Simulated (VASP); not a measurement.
Set up this calculation in VASP 6.6.1, as the native input.

```yaml
Task: single point
Functional: PBE
Potentials_or_basis: VASP PAW PBE potentials, release 64 (Ir)
Cutoff: 520 eV
k_mesh: 12 × 12 × 14
Occupations: gaussian, width 0.15 eV
Spin: no spin polarisation
Dipole_correction: no
Further_INCAR_settings: ALGO = Fast; EDIFF = 1e-06; NBANDS = 16
```

The structure of Ir lies in POSCAR:

```
Ir
1.0
    0.0000000000     -1.9353284930     -1.9353284930
   -1.9353284930      0.0000000000     -1.9353284930
    1.9353284930      1.9353284930     -3.8706569859
Ir
2
Direct
    0.5000933280      0.5003264937      0.4999819407
   -0.0000933280     -0.0003264937      0.0000180593
```

These files were run (other wordings do the same):

INCAR

```
  ALGO = Fast
  EDIFF = 1E-6
  ENCUT = 520
  GGA = PE
  ISIF = 2
  ISMEAR = 0
  LASPH = True
  LCHARG = False
  LREAL = False
  LWAVE = False
  NBANDS = 16
  NELM = 100
  PREC = Accurate
  SIGMA = 0.15
```

KPOINTS

```
k-points
0
Gamma
  12 12 14
```

Potentials or basis: VASP PAW PBE potentials, release 64 (Ir).

Launch:

```sh
$ cat potpaw_PBE.64/Ir/POTCAR > POTCAR
$ mpirun -np 1 vasp_std > vasp.out
```

It gave:

The pressure is 0.6 GPa. The largest force is 0.009 eV/Å and the band gap on the k mesh is zero (bands 9 and 10 overlap by 2.73 eV).

Caveat: spin-orbit coupling is left out, which moves the levels of the heavy elements.

Run time: 13 min on 1 thread of AMD EPYC 7R43 64-Core Processor (Zen 3), with other jobs on the host, peak memory 0.43 GiB.
